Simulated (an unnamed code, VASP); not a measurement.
This is a calculation of Pb for the unnamed code.

input.yaml

```yaml
crystal:
  lattice:
    - [3.0982024693, -1.7846486746, 0.0]
    - [3.0982024693, 1.7846486746, 0.0]
    - [-2.1569528306, 0.0, 6.2147694303]
  atoms:
    - { symbol: Pb, position: [0.90850841, 0.90850841, 0.7262922] }
    - { symbol: Pb, position: [0.09149159, 0.09149159, 0.2737078] }
kpoints:
  mp_grid: { grid: [9, 9, 5] }
scf:
  occupations: { method: fermi_dirac, width: 0.05 }
hamiltonian:
  xc: lda
  pseudopotentials: { kind: all_electron, lapw: { basis_error: 0.001 } }
output:
  forces: true
  stress: true
  eigenvalues: true
```

Potentials or basis: all-electron LAPW, scalar-relativistic.

Run with:

```sh
$ dft run input.yaml --threads 1 --pin off --max-ram 3072MiB --backend cpu --events-out ev --progress --plain --runs-dir out
```

Set up the same calculation for VASP 6.6.1. Potentials there: VASP PAW LDA potentials, release 64 (Pb_d).

As run (the cutoff follows the program's own potentials):

INCAR

```
PREC = Accurate ; ENCUT = 520
EDIFF = 1E-6 ; ISMEAR = -1
SIGMA = 0.05 ; LREAL = F
LASPH = T ; NELM = 60
ALGO = Fast ; ISIF = 2
LWAVE = F ; LCHARG = F
NBANDS = 21
```

The input KPOINTS:

```
regular mesh
0
Gamma
  9 9 5
```

The input POSCAR:

```
Pb
1.0
    3.0982024693     -1.7846486746      0.0000000000
    3.0982024693      1.7846486746      0.0000000000
   -2.1569528306      0.0000000000      6.2147694303
Pb
2
Direct
    0.9085084100      0.9085084100      0.7262922000
    0.0914915900      0.0914915900      0.2737078000
```

Potentials or basis: VASP PAW LDA potentials, release 64 (Pb_d).

Run with:

```console
$ cat potpaw_LDA.64/Pb_d/POTCAR > POTCAR
$ mpirun -np 1 vasp_std > vasp.out
```

Both were run:

|  | VASP | unnamed code | unnamed code less VASP |
| --- | --- | --- | --- |
| gap on the k mesh at the Fermi level (eV) | none | none | - |
| pressure (GPa) | -4.9 | -4.9 | -0.01 |
| traceless stress, the component that is largest in VASP (GPa) | -0.14 | -0.14 | -0.003 |
| rms of the force components (eV/Å) | 0.149 | 0.152 | +0.0024 |

LDA's correlation is that of Perdew and Zunger in VASP and of Perdew and Wang (1992) in the unnamed code. Atom by atom the forces differ by 0.002 eV/Å (rms over components). A gap of «none» marks a metal or a gap that the smearing closes. The unnamed code ran all-electron here, and VASP with PAW potentials.

Spin-orbit coupling is off throughout.

Time and hardware:

- unnamed code: 35 s of wall time on 1 thread of an Arm Neoverse V2, started by `dft run input.yaml --threads 1 --pin off --max-ram 3072MiB --backend cpu --events-out ev --progress --plain --runs-dir out`.

Each run was timed once on a shared host, so it is rough. A run may also have computed things that aren't shown. The unnamed code was a development build. These times show the scale of the cost.
